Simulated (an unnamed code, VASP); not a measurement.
# Al2Cu in VASP and in the unnamed code

Contents of INCAR:

```
  PREC = Accurate
  ENCUT = 600
  EDIFF = 1E-6
  ISMEAR = 0
  SIGMA = 0.15
  LREAL = F
  LASPH = T
  NELM = 120
  ALGO = Normal
  ISIF = 2
  LWAVE = F
  LCHARG = F
  GGA = PE
  NBANDS = 26
  GGA_COMPAT = F
```

File KPOINTS:

```
regular mesh
0
Gamma
  12 12 12
```

The input POSCAR:

```
Al2Cu
1.0
   -2.9807960485      2.9807960485      2.3683689267
    2.9807960485     -2.9807960485      2.3683689267
    2.9807960485      2.9807960485     -2.3683689267
Al Cu
4 2
Direct
    0.1587211842      0.6587211842      0.8174423684
    0.6587211842      0.8412788158      0.5000000000
    0.8412788158      0.3412788158      0.1825576316
    0.3412788158      0.1587211842      0.5000000000
    0.7500000000      0.7500000000      0.0000000000
    0.2500000000      0.2500000000      0.0000000000
```

Input for the unnamed code:

```yaml
crystal:
  lattice:
    - [-2.9807960485, 2.9807960485, 2.3683689267]
    - [2.9807960485, -2.9807960485, 2.3683689267]
    - [2.9807960485, 2.9807960485, -2.3683689267]
  atoms:
    - { symbol: Al, position: [0.1587211842, 0.6587211842, 0.8174423684] }
    - { symbol: Al, position: [0.6587211842, 0.8412788158, 0.5] }
    - { symbol: Al, position: [0.8412788158, 0.3412788158, 0.1825576316] }
    - { symbol: Al, position: [0.3412788158, 0.1587211842, 0.5] }
    - { symbol: Cu, position: [0.75, 0.75, 0.0] }
    - { symbol: Cu, position: [0.25, 0.25, 0.0] }
basis:
  ecutwfc: 420
kpoints:
  mp_grid: { grid: [12, 12, 12] }
hamiltonian:
  xc: pbe
scf:
  occupations: { method: gaussian, width: 0.15 }
  mixing: { preconditioner: none }
output:
  forces: true
  eigenvalues: true
  stress: true
```

Alike in both runs: task single point; functional PBE; k mesh 12 × 12 × 12; occupations gaussian, width 0.15 eV; no spin polarisation.

|  | VASP | unnamed code |
| --- | --- | --- |
| version | VASP 6.6.1 | unnamed code |
| potentials or method | VASP PAW PBE potentials, release 64 (Al, Cu) | scalar-relativistic, plane waves, PAW |
| plane-wave cutoff (eV) | 600 | 420 |
| valence electrons in the cell | 34 | 50 |

The unnamed code gave:

| Quantity | Value |
| --- | --- |
| gap on the k mesh at the Fermi level (eV) | none |
| pressure (GPa) | 7.0 |
| traceless stress, the component that is largest in VASP (GPa) | 1.18 |
| rms of the force components (eV/Å) | 0.048 |

Task: What did VASP give for the same quantities?

Result: gap on the k mesh at the Fermi level (eV): none; pressure (GPa): 7.2; traceless stress, the component that is largest in VASP (GPa): 1.20; rms of the force components (eV/Å): 0.050.

Atom by atom the forces differ by 0.002 eV/Å (rms over components). A gap of «none» marks a metal or a gap that the smearing closes. VASP's potentials hold 34 valence electrons a cell and the unnamed code's 50, so a difference there can come from the potentials and not from the codes.

Run times:

- unnamed code: 10 s of wall time on 2 threads of an Arm Neoverse V2, started by `dft run input.yaml --threads 2 --pin off --max-ram 5120MiB --backend cpu --events-out ev --progress --plain --runs-dir out`.

Each run was timed once on a host shared with other jobs, which can slow it. A time includes anything else that the run computed. The unnamed code was a development build. These times show the scale of the cost.
